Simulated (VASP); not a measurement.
# W (P4_2/mmc) in VASP: notebook

W is run at these levels: PBEsol; tasks: single point.

Program: VASP 6.6.1. These are calculated values, not measurements. Logs are shortened: lines on timing, memory, paths and dates and some standing lists are left out, and cuts for length are marked.

## (1) The cell of the first run

The structure is tetragonal, space group P4_2/mmc (No. 131). Conventional cell: a = 5.435 Å, b = 5.435 Å, c = 4.629 Å, α = 90.00°, β = 90.00°, γ = 90.00°. Within 3.5 Å of W (site symmetry mmm) lie 12 W at 2.68 to 3.04 Å. W (site symmetry -4m2) has 6 W at 2.31 to 2.95 Å within 3.1 Å. Within 3.5 Å of W (site symmetry m2m) lie 14 W at 2.68 to 3.25 Å.

## (2) Single point, PBEsol (strain +0.080 along x and y, -0.080 along z)

INCAR

```
PREC     = Accurate       # precision mode
ENCUT    = 520            # plane-wave cutoff, eV
EDIFF    = 1E-7           # SCF threshold, eV
ISMEAR   = 0              # smearing method
SIGMA    = 0.15           # smearing width, eV
LREAL    = False          # projectors in reciprocal space
LASPH    = True           # aspherical terms in the spheres
NELM     = 80             # most SCF steps
ALGO     = Fast           # electronic algorithm
ISIF     = 2              # what is computed and relaxed
LWAVE    = False          # write WAVECAR
LCHARG   = False          # write CHGCAR
GGA      = PS             # functional
NBANDS   = 66             # bands
```

KPOINTS

```
Automatic mesh
0
Gamma
  8 8 8
```

POSCAR

```
W
1.0
    5.4346068880      0.0000000000      0.0000000000
    0.0000000000      5.4346068880      0.0000000000
    0.0000000000      0.0000000000      4.6294799416
W
8
Direct
    0.0000000000      0.0000000000      0.0000000000
    0.5000000000      0.5000000000      0.5000000000
    0.0000000000      0.5000000000      0.2500000000
    0.0000000000      0.5000000000      0.7500000000
    0.2500000000      0.0000000000      0.5000000000
    0.7500000000      0.0000000000      0.5000000000
    0.5000000000      0.7500000000      0.0000000000
    0.5000000000      0.2500000000      0.0000000000
```

Potentials or basis: VASP PAW PBE potentials, release 64 (W_sv).

On the command line:

```console
$ cat potpaw_PBE.64/W_sv/POTCAR > POTCAR
$ mpirun -np 1 vasp_std > vasp.out
```

OUTCAR:

```text
PREC = Accurate
   ENCUT = 520
   EDIFF = 1E-7
   ISMEAR = 0
   LREAL = False
   LASPH = True
   NELM = 80
   ISIF = 2
   GGA = PS

 ion  position               nearest neighbor table
   1  0.000  0.000  0.000-   5 2.68   6 2.68   5 2.68   6 2.68   3 2.95   4 2.95   3 2.95   4 2.95
                             7 3.04   8 3.04   7 3.04   8 3.04
   2  0.500  0.500  0.500-   7 2.68   8 2.68   7 2.68   8 2.68   3 2.95   4 2.95   3 2.95   4 2.95
                             5 3.04   6 3.04   5 3.04   6 3.04
   3  0.000  0.500  0.250-   4 2.31   4 2.31   1 2.95   2 2.95   1 2.95   2 2.95   8 3.25   5 3.25
                             6 3.25   5 3.25   6 3.25   7 3.25   7 3.25   8 3.25
   4  0.000  0.500  0.750-   3 2.31   3 2.31   1 2.95   2 2.95   1 2.95   2 2.95   8 3.25   5 3.25
                             6 3.25   5 3.25   6 3.25   7 3.25   7 3.25   8 3.25
   5  0.250  0.000  0.500-   1 2.68   1 2.68   6 2.72   6 2.72   7 3.01   7 3.01   8 3.01   8 3.01
                             2 3.04   2 3.04   3 3.25   3 3.25   4 3.25   4 3.25
   6  0.750  0.000  0.500-   1 2.68   1 2.68   5 2.72   5 2.72   7 3.01   7 3.01   8 3.01   8 3.01
                             2 3.04   2 3.04   3 3.25   3 3.25   4 3.25   4 3.25
   7  0.500  0.750  0.000-   2 2.68   2 2.68   8 2.72   8 2.72   6 3.01   5 3.01   6 3.01   5 3.01
                             1 3.04   1 3.04   3 3.25   4 3.25   3 3.25   4 3.25
   8  0.500  0.250  0.000-   2 2.68   2 2.68   7 2.72   7 2.72   6 3.01   5 3.01   6 3.01   5 3.01
                             1 3.04   1 3.04   3 3.25   4 3.25   3 3.25   4 3.25

  LATTYP: Found a simple tetragonal cell.
 ALAT       =     5.4346068880
 C/A-ratio  =     0.8518518518

  Lattice vectors:

 A1 = (   5.4346068880,   0.0000000000,   0.0000000000)
 A2 = (   0.0000000000,   5.4346068880,   0.0000000000)
 A3 = (   0.0000000000,   0.0000000000,   4.6294799416)

Analysis of symmetry for initial positions (statically):
=====================================================================
 Subroutine PRICEL returns:
 Original cell was already a primitive cell.

 Routine SETGRP: Setting up the symmetry group for a
 simple tetragonal supercell.

 Subroutine GETGRP returns: Found 16 space group operations
 (whereof  8 operations were pure point group operations)
 out of a pool of 16 trial point group operations.

The static configuration has the point symmetry D_2h.
 The point group associated with its full space group is D_4h.

Analysis of symmetry for dynamics (positions and initial velocities):
=====================================================================
 Subroutine PRICEL returns:
 Original cell was already a primitive cell.

 Routine SETGRP: Setting up the symmetry group for a
 simple tetragonal supercell.

 Subroutine GETGRP returns: Found 16 space group operations
 (whereof  8 operations were pure point group operations)
 out of a pool of 16 trial point group operations.

The dynamic configuration has the point symmetry D_2h.
 The point group associated with its full space group is D_4h.

 Subroutine INISYM returns: Found 16 space group operations
 (whereof  8 operations are pure point group operations),
 and found     1 'primitive' translations

----------------------------------------------------------------------------------------

                                     Primitive cell

  volume of cell :     136.7315

  direct lattice vectors                    reciprocal lattice vectors
     5.434606888  0.000000000  0.000000000     0.184005949  0.000000000  0.000000000
     0.000000000  5.434606888  0.000000000     0.000000000  0.184005949  0.000000000
     0.000000000  0.000000000  4.629479942     0.000000000  0.000000000  0.216006984

  length of vectors
     5.434606888  5.434606888  4.629479942     0.184005949  0.184005949  0.216006984

  position of ions in fractional coordinates (direct lattice)
     0.000000000  0.000000000  0.000000000
     0.500000000  0.500000000  0.500000000
     0.000000000  0.500000000  0.250000000
     0.000000000  0.500000000  0.750000000
     0.250000000  0.000000000  0.500000000
     0.750000000  0.000000000  0.500000000
     0.500000000  0.750000000  0.000000000
     0.500000000  0.250000000  0.000000000

  ion indices of the primitive-cell ions
   primitive index   ion index
                 1           1
                 2           2
                 3           3
                 4           4
                 5           5
                 6           6
                 7           7
                 8           8

----------------------------------------------------------------------------------------

 KPOINTS: Automatic mesh

Automatic generation of k-mesh.
 Grid dimensions read from file:
 generate k-points for:    8    8    8

 Generating k-lattice:

  Cartesian coordinates                     Fractional coordinates (reciprocal lattice)
     0.023000744  0.000000000  0.000000000     0.125000000  0.000000000  0.000000000
     0.000000000  0.023000744  0.000000000     0.000000000  0.125000000  0.000000000
     0.000000000  0.000000000  0.027000873     0.000000000  0.000000000  0.125000000

  Length of vectors
     0.023000744  0.023000744  0.027000873

  Shift w.r.t. Gamma in fractional coordinates (k-lattice)
     0.000000000  0.000000000  0.000000000

 Subroutine IBZKPT returns following result:
 ===========================================

 Found     75 irreducible k-points:

 Following reciprocal coordinates:
            Coordinates               Weight
  0.000000  0.000000  0.000000      1.000000
  0.125000  0.000000  0.000000      4.000000
  0.250000  0.000000  0.000000      4.000000
  0.375000  0.000000  0.000000      4.000000
  0.500000  0.000000  0.000000      2.000000
  0.125000  0.125000  0.000000      4.000000
[... 16 lines left out ...]
  0.375000  0.125000  0.125000     16.000000
  0.500000  0.125000  0.125000      8.000000
 [... further k-points ...]
   k-points           NKPTS =     75   k-points in BZ     NKDIM =     75   number of bands    NBANDS=     66
   number of dos      NEDOS =    301   number of ions     NIONS =      8
   total plane-waves  NPLWV =  57600
   dimension x,y,z NGX =    40 NGY =   40 NGZ =   36
   dimension x,y,z NGXF=    80 NGYF=   80 NGZF=   72
   ions per type =               8
   NGX,Y,Z   is equivalent  to a cutoff of  12.24, 12.24, 12.93 a.u.
   NGXF,Y,Z  is equivalent  to a cutoff of  24.47, 24.47, 25.86 a.u.
 SYSTEM =  unknown system
   PREC   = accura    normal or accurate (medium, high low for compatibility)
   ISTART =      0    job   : 0-new  1-cont  2-samecut
   ICHARG =      2    charge: 1-file 2-atom 10-const
   ISPIN  =      1    spin polarized calculation?
   LNONCOLLINEAR =      F non collinear calculations
   LSORBIT =      F    spin-orbit coupling
   LASPH  =      T    aspherical Exc in radial PAW
   ENCUT  =  520.0 eV  38.22 Ry    6.18 a.u.  10.10 10.10  8.61*2*pi/ulx,y,z
   NELM   =     80;   NELMIN=  2; NELMDL= -5     # of ELM steps
   EDIFF  = 0.1E-06   stopping-criterion for ELM
   LREAL  =      F    real-space projection
   EDIFFG = 0.1E-05   stopping-criterion for IOM
   NSW    =      0    number of steps for IOM
   IBRION =     -1    ionic relax: 0-MD 1-quasi-New 2-CG
   NFREE  =      0    steps in history (QN), initial steepest desc. (CG)
   ISIF   =      2    stress and relaxation
   ISYM   =      2    0-nonsym 1-usesym 2-fastsym
   POTIM  = 0.5000    time-step for ionic-motion
   TEBEG  =    0.0;   TEEND  =   0.0 temperature during run
   PSTRESS=    0.0 pullay stress
   NELECT =     112.0000    total number of electrons
   NUPDOWN=      -1.0000    fix difference up-down
   EMIN   =  10.00;   EMAX   =-10.00  energy-range for DOS
   EFERMI =   0.00;   METHOD = LEGACY
   ISMEAR =     0;   SIGMA  =   0.15  broadening in eV -4-tet -1-fermi 0-gaus
   EFERMI_NEDOS =   21; number of points for ismear=-14 and -15
   IALGO  =     68    algorithm
   IMIX   =      4    mixing-type and parameters
     AMIX     =   0.40;   BMIX     =  1.00
     AMIX_MAG =   1.60;   BMIX_MAG =  1.00
  volume/ion in A,a.u.               =      17.09       115.34
  Fermi-wavevector in a.u.,A,eV,Ry     =   1.531762  2.894611 31.923287  2.346295
  Thomas-Fermi vector in A             =   2.639062
   LORBIT       =      0    0 simple, 1 ext, 2 COOP (PROOUT), +10 PAW based schemes
   GGA     = PS    functional components
   LHFCALC =     F    Hartree Fock is set to
   AEXX    =    0.0000 exact exchange contribution
   IVDW    =     0    specifies the selected vdW correction
   LEPSILON=     F    determine dielectric tensor
   LRPA    =     F    only Hartree local field effects (RPA)
 non-spin polarized calculation
 RMM-DIIS sequential band-by-band and
 Gauss-broadening in eV      SIGMA  =   0.15
  energy-cutoff  :      520.00
  volume of cell :      136.73
 maximum number of plane-waves:      3712
   NGX = 21   NGY = 21   NGZ = 17

 number of electron     112.0000032 magnetization

 Free energy of the ion-electron system (eV)
  ---------------------------------------------------
  ext. energy  EPLUGINS =         0.00000000
  ---------------------------------------------------
  free energy    TOTEN  =      -106.46382593 eV

  energy without entropy =     -106.41156386  energy(sigma->0) =     -106.43769489

 E-fermi :  10.0125     XC(G=0): -13.2977

 val. band max:       10.0119720077   @ k =   0.5000   0.2500   0.5000
 cond. band min:      10.0196083111   @ k =   0.5000   0.3750   0.0000
 fundamental gap:      0.0076363033
 Fermi energy:        10.0125466394

 k-point     1 :       0.0000    0.0000    0.0000
  band No.  band energies     occupation
      1     -64.2823      2.00000
      2     -63.9937      2.00000
      3     -63.9537      2.00000
      4     -63.9001      2.00000
      5     -63.9001      2.00000
      6     -63.8752      2.00000
[... 58 lines left out ...]
     65      12.2875      0.00000
     66      12.3524      0.00000

 k-point     2 :       0.1250    0.0000    0.0000
  band No.  band energies     occupation
      1     -64.2822      2.00000
      2     -63.9919      2.00000
      3     -63.9530      2.00000
      4     -63.9027      2.00000
      5     -63.9001      2.00000
      6     -63.8752      2.00000
[... 1507 lines left out ...]
     65      12.4360      0.00000
     66      12.9505      0.00000

 k-point    24 :       0.5000    0.1250    0.1250
  band No.  band energies     occupation
      1     -64.2665      2.00000
      2     -63.9764      2.00000
      3     -63.9411      2.00000
      4     -63.9265      2.00000
      5     -63.9025      2.00000
      6     -63.8910      2.00000
[... 58 lines left out ...]
     65      12.5519      0.00000
     66      12.7920      0.00000

 [... further k-points ...]
[... 5 lines left out ...]
  --------------------------------------------------------------------------------------
  -------------------------------------------------------------------------------------
  Total      -25.0439018    -25.0439018     20.5215319      0.0000000      0.0000000      0.0000000
  in kB     -293.4567468   -293.4567468    240.4650048      0.0000000      0.0000000      0.0000000
  external PRESSURE =    -115.4828296 kB  Pullay stress =       0.0000000 kB

 VOLUME and BASIS-vectors are now :
 -----------------------------------------------------------------------------
  energy-cutoff  :      520.00
  volume of cell :      136.73
      direct lattice vectors                 reciprocal lattice vectors
     5.434606888  0.000000000  0.000000000     0.184005949  0.000000000  0.000000000
     0.000000000  5.434606888  0.000000000     0.000000000  0.184005949  0.000000000
     0.000000000  0.000000000  4.629479942     0.000000000  0.000000000  0.216006984

 POSITION                                       TOTAL-FORCE (eV/Angst)
 -----------------------------------------------------------------------------------
      0.00000      0.00000      0.00000        -0.000000      0.000000      0.000000
      2.71730      2.71730      2.31474        -0.000000      0.000000      0.000000
      0.00000      2.71730      1.15737        -0.000000      0.000000     -0.000000
      0.00000      2.71730      3.47211        -0.000000      0.000000      0.000000
      1.35865      0.00000      2.31474         0.216131      0.000000      0.000000
      4.07596      0.00000      2.31474        -0.216131      0.000000      0.000000
      2.71730      4.07596      0.00000        -0.000000      0.216131     -0.000000
      2.71730      1.35865      0.00000        -0.000000     -0.216131      0.000000
 -----------------------------------------------------------------------------------
    total drift:                               -0.000000     -0.000000      0.000000

  FREE ENERGIE OF THE ION-ELECTRON SYSTEM (eV)
  ---------------------------------------------------
  free  energy   TOTEN  =      -106.4638259285 eV

  energy  without entropy=     -106.4115638576  energy(sigma->0) =     -106.43769489
```

Run time: 14 min. Hardware: 1 thread of Intel Xeon Platinum 8488C (Sapphire Rapids), shared host; peak memory 0.54 GiB.

What came out:

| Property | Result |
| --- | --- |
| Free energy | -106.4638 eV |
| Pressure | -11.5 GPa |
| Largest force | 0.216 eV/Å |
| Band gap on the k mesh | zero (bands 56 and 57 overlap by 1.31 eV) |

Forces on the atoms (eV/Å):
```
W    0.000  0.000  0.000
W    0.000  0.000  0.000
W    0.000  0.000  0.000
W    0.000  0.000  0.000
W    0.216  0.000  0.000
W   -0.216  0.000  0.000
W    0.000  0.216  0.000
W    0.000 -0.216  0.000
```

Levels at points of the mesh, in eV from the Fermi level:
```csv
k point,band 52,band 53,band 54,band 55,band 56,band 57,band 58,band 59,band 60,band 61
"(0.00, 0.00, 0.00)",-0.89,-0.88,-0.88,-0.77,-0.45,-0.44,1.16,1.33,1.33,1.63
"(0.50, 0.00, 0.00)",-1.36,-0.97,-0.68,-0.15,0.02,0.31,0.66,0.68,0.71,0.93
"(0.50, 0.50, 0.00)",-0.98,-0.98,-0.80,-0.80,0.67,0.75,0.79,0.81,0.81,1.16
"(0.00, 0.00, 0.50)",-1.31,-1.30,-1.30,-0.53,-0.53,0.05,0.05,0.57,0.57,0.86
"(0.50, 0.00, 0.50)",-1.27,-1.01,-0.78,-0.69,0.01,0.20,0.24,0.42,0.44,1.20
"(0.50, 0.50, 0.50)",-1.82,-1.37,-1.37,-0.39,-0.39,0.77,0.77,1.21,1.21,1.39
```

Caveat: the cell differs from its parent crystal (strain +0.080 along x and y, -0.080 along z); the stress differs along the axes, from -29 to 24 GPa; the PAW data sets were made with another functional, which shifts forces and pressure a little; spin-orbit coupling is left out, which moves the levels of the heavy elements.

## (3) Single point, PBEsol (strain +0.000 along x and y, +0.080 along z)

INCAR

```
SYSTEM = W
PREC = Accurate
ENCUT = 520
EDIFF = 1E-7
ISMEAR = 0
SIGMA = 0.15
LREAL = .False.
LASPH = .True.
NELM = 80
ALGO = Fast
ISIF = 2
LWAVE = .False.
LCHARG = .False.
GGA = PS
NBANDS = 66
```

KPOINTS

```
Automatic mesh
0
Gamma
  8 8 8
  0 0 0
```

Edit POSCAR of step 2 so:

```diff
@@ -2,5 +2,5 @@
 1.0
-    5.4346068880      0.0000000000      0.0000000000
-    0.0000000000      5.4346068880      0.0000000000
-    0.0000000000      0.0000000000      4.6294799416
+    5.0320434148      0.0000000000      0.0000000000
+    0.0000000000      5.0320434148      0.0000000000
+    0.0000000000      0.0000000000      5.4346068880
 W
```

Potentials or basis: VASP PAW PBE potentials, release 64 (W_sv).

On the command line:

```console
$ cat potpaw_PBE.64/W_sv/POTCAR > POTCAR
$ mpirun -np 1 vasp_std > vasp.out
```

It took 12 min on 1 thread of Intel Xeon Platinum 8488C (Sapphire Rapids), shared host; peak memory 0.55 GiB.

Results (log left out):

| Quantity | Value |
| --- | --- |
| Free energy | -108.4300 eV |
| Pressure | -18.5 GPa |
| Largest force | 0.021 eV/Å |
| Band gap on the k mesh | zero (bands 56 and 57 overlap by 0.86 eV) |

Forces on the atoms (eV/Å):
```
W    0.000  0.000  0.000
W    0.000  0.000  0.000
W    0.000  0.000  0.000
W    0.000  0.000  0.000
W   -0.021  0.000  0.000
W    0.021  0.000  0.000
W    0.000 -0.021  0.000
W    0.000  0.021  0.000
```

Stress tensor (GPa, compression positive):
```
 -9.96   0.00   0.00
  0.00  -9.96   0.00
  0.00   0.00 -35.72
```

Levels at points of the mesh, in eV from the Fermi level:
```csv
k point,band 52,band 53,band 54,band 55,band 56,band 57,band 58,band 59,band 60,band 61
"(0.00, 0.00, 0.00)",-1.77,-1.17,-1.16,-0.52,-0.52,-0.43,1.40,1.45,1.45,1.61
"(0.50, 0.00, 0.00)",-1.13,-0.96,-0.72,-0.64,-0.63,0.40,0.45,0.47,0.54,0.78
"(0.50, 0.50, 0.00)",-1.34,-1.09,-0.77,-0.77,-0.03,-0.03,0.14,0.29,0.66,1.03
"(0.00, 0.00, 0.50)",-1.19,-0.98,-0.98,-0.79,-0.79,0.75,0.75,0.85,0.85,1.02
"(0.50, 0.00, 0.50)",-1.28,-1.07,-0.95,-0.74,0.33,0.34,0.55,0.65,0.77,1.10
"(0.50, 0.50, 0.50)",-1.63,-1.25,-1.25,-1.16,-1.16,1.16,1.16,1.18,1.18,1.34
```

Caveat: the cell differs from its parent crystal (strain +0.000 along x and y, +0.080 along z); the stress differs along the axes, from -36 to -10 GPa; the PAW data sets were made with another functional, which shifts forces and pressure a little; spin-orbit coupling is left out, which moves the levels of the heavy elements.

[end of part 1 of 2]
